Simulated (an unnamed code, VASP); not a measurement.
## One calculation of B2Ru3, two programs

```
B Ru
1.0
     3.65684    0.00000    0.00000
     0.00000    3.65684    0.00000
     0.00000    0.00000    4.22159
B Ru
2 3
Direct
  0.50000 0.50000 0.20217
  0.50000 0.50000 0.79783
  0.00000 0.50000 0.50000
  0.50000 0.00000 0.50000
  0.00000 0.00000 0.00000
```

Alike in both runs: functional PBE; k mesh 4 × 4 × 4; occupations gaussian, width 0.2 eV; no spin polarisation.

The unnamed code relaxed the structure, and its values are those at the end. VASP's run is a single point on that final structure, the one shown.

|  | VASP | unnamed code |
| --- | --- | --- |
| version | VASP 6.6.1 | unnamed code |
| potentials or method | VASP PAW PBE potentials, release 64 (B, Ru_pv) | scalar-relativistic, plane waves, PAW |
| plane-wave cutoff (eV) | 500 | 420 |
| valence electrons in the cell | 48 | 54 |

VASP gave:

| Quantity | Value |
| --- | --- |
| gap on the k mesh at the Fermi level (eV) | none |
| pressure (GPa) | 0.1 |
| rms of the force components (eV/Å) | 0.003 |

Question: Estimate the unnamed code's values.

Answer: gap on the k mesh at the Fermi level (eV): none; pressure (GPa): 0.1; rms of the force components (eV/Å): 0.002.

A gap of «none» marks a metal or a gap that the smearing closes. With one functional, cell and mesh, what is left measures potentials, basis and numerics. VASP's potentials hold 48 valence electrons a cell and the unnamed code's 54, so a difference there can come from the potentials and not from the codes.

The k mesh is coarse, so the values compare programs but aren't converged.

How long it took:

- unnamed code: 13 s of wall time on 1 thread of an Intel Xeon Platinum 8259CL (Skylake/Cascade Lake), started by `dft run input.yaml --threads 1 --pin off --max-ram 2560MiB --backend cpu --events-out ev --progress --plain --runs-dir out`.

Each time is that of a single run on a shared host, so it is rough. The unnamed code's time covers its whole relaxation, of 6 steps. The unnamed code was a development build. These times show the scale of the cost.
